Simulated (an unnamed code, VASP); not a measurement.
LiH in VASP and in the unnamed code

```
Li H
1.0
     0.00000    2.23228    2.23228
     2.23228    0.00000    2.23228
     2.23228    2.23228    0.00000
Li H
1 1
Cartesian
  0.0000 0.0000 0.0000
  2.2323 2.2323 2.2323
```

Alike in both runs: task relaxation of cell and atoms; functional PBE; k mesh 14 × 14 × 14; occupations fermi-dirac, width 0.08 eV; no spin polarisation.

|  | VASP | unnamed code |
| --- | --- | --- |
| version | VASP 6.6.1 | unnamed code |
| potentials or method | VASP PAW PBE potentials, release 64 (Li_sv, H) | PAW with the unnamed code's default frozen-core files, scalar-relativistic |
| plane-wave cutoff (eV) | 600 | 420 |
| valence electrons in the cell | 4 | 4 |

```tsv
	VASP	unnamed code	unnamed code less VASP
relaxed volume (Å³/atom)	7.99	8.04	+0.049
relaxed cell length with the largest relative difference (Å)	2.828	2.833	+0.0058
```

Noted on VASP's run: the cutoff is short for stress, so the pressure is rough; the volume moved by over 15 %.
